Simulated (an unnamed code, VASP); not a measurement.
**One calculation of ZrC, two programs**

POSCAR

```
ZrC
1.0
    0.0000000000      2.3650000000      2.3650000000
    2.3650000000      0.0000000000      2.3650000000
    2.3650000000      2.3650000000      0.0000000000
Zr C
1 1
Direct
    0.5000000000      0.5000000000      0.5000000000
    0.0000000000      0.0000000000      0.0000000000
```

INCAR.step1

```
ALGO = Normal
EDIFF = 1E-4
ENCUT = 520
GGA = PE
ISMEAR = -1
LASPH = True
LCHARG = False
LREAL = False
LWAVE = True
NBANDS = 15
NELM = 80
PREC = Accurate
SIGMA = 0.05
```

Contents of INCAR.step2:

```
ALGO = Normal
EDIFF = 1E-8
ENCUT = 520
ISIF = 2
ISMEAR = -1
ISTART = 1
LASPH = True
LCHARG = False
LEFG = True
LMIXTAU = True
LREAL = False
LWAVE = False
METAGGA = R2SCAN
NBANDS = 15
NELM = 80
PREC = Accurate
SIGMA = 0.05
```

The input KPOINTS:

```
k-points
0
Gamma
  11 11 11
```

Input for the unnamed code:

```yaml
crystal:
  lattice:
    - [0.0, 2.365, 2.365]
    - [2.365, 0.0, 2.365]
    - [2.365, 2.365, 0.0]
  atoms:
    - { symbol: Zr, position: [0.5, 0.5, 0.5] }
    - { symbol: C, position: [0.0, 0.0, 0.0] }
kpoints:
  mp_grid: { grid: [11, 11, 11] }
scf:
  occupations: { method: fermi_dirac, width: 0.05 }
hamiltonian:
  xc: r2scan
  pseudopotentials: { kind: paw }
output:
  forces: true
  stress: true
  eigenvalues: true
  efg: { contact_densities: true }
  populations: true
  write_density: true
  write_potential: true
  elf: true
  volumetric_format: npy
```

Change from the starting cell: shortest bond scaled by 1, PAW files.

Alike in both runs: task electric field gradients; functional r2SCAN; k mesh 11 × 11 × 11; occupations fermi-dirac, width 0.05 eV; no spin polarisation.

```csv
,VASP,unnamed code
version,VASP 6.6.1,unnamed code
potentials or method,"VASP PAW PBE potentials, release 64 (Zr_sv, C)","PAW with the unnamed code's default frozen-core files, scalar-relativistic"
plane-wave cutoff (eV),520,500
valence electrons in the cell,16,16
```

|  | VASP | unnamed code | unnamed code less VASP |
| --- | --- | --- | --- |
| pressure (GPa) | -2.4 | -2.6 | -0.22 |

VASP's potentials were made for PBE, not for r2SCAN. The functional is the same, so the differences come from potentials, cutoffs and numerics.

How long it took:

- unnamed code: 2.1 s of wall time on 1 thread of an AMD EPYC 9R45 (Zen 5), started by `dft run input.yaml --threads 1 --pin off --max-ram 2048MiB --backend cpu --events-out ev --progress --plain --runs-dir out`.

Each time is that of a single run on a host shared with other jobs, which can slow it. A time includes anything else that the run computed. The unnamed code was a development build.
